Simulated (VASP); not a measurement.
The system is LiCl.

```xyz
2
Lattice="0.0000 2.6944 2.6944 2.6944 0.0000 2.6944 2.6944 2.6944 0.0000" Properties=species:S:1:pos:R:3 pbc="T T T"
Li    0.0000    0.0000    0.0000
Cl    2.6944    2.6944    2.6944
```

* Program: VASP 6.6.1
* Task: relaxation of cell and atoms
* Functional: PBEsol
* Potentials or basis: VASP PAW PBE potentials, release 64 (Li_sv, Cl)
* Cutoff: 600 eV
* k mesh: 8 × 8 × 8
* Occupations: gaussian, width 0.02 eV
* Spin: no spin polarisation

At the start: pressure -4.4 GPa; volume 19.56 Å³/atom.

**Question.** Where does the relaxation end?

**Answer.** Over 5 steps the energy falls by 54.9 meV/atom and the volume is 16.21 Å³/atom (-17.1 %); space group Fm-3m (No. 225, to 0.05 Å).

The path:
| step | energy change (eV) | largest force (eV/Å) | pressure (GPa) | volume (Å³) |
| --- | --- | --- | --- | --- |
| 1 | 0.0000 | 0.0000 | -4.40 | 39.12 |
| 2 | -0.0703 | 0.0000 | -3.05 | 36.16 |
| 3 | -0.1079 | 0.0000 | -0.78 | 33.16 |
| 4 | -0.1097 | 0.0000 | 0.13 | 32.28 |
| 5 | -0.1098 | 0.0000 | -0.02 | 32.41 |

Final structure:
```
Li Cl
1.0
     0.00000    2.53063    2.53063
     2.53063    0.00000    2.53063
     2.53063    2.53063    0.00000
Li Cl
1 1
Direct
  0.00000 0.00000 0.00000
  0.50000 0.50000 0.50000
```

Caveat: the cutoff is under 1.25 times the usual one of these potentials, so pressure, stress and relaxed cells hold a basis-set (Pulay) error; the volume moved by over 15 % at a fixed basis, so the end points are rough; the PAW data sets were made with another functional, which shifts forces and pressure a little.

The PBEsol cell relaxation behind this (2 atoms in its input) needed 34 s on one MPI rank of Intel Xeon Platinum 8488C (Sapphire Rapids). Command: `mpirun -np 1 vasp_std > vasp.out`. The host was shared, so the time is rough.
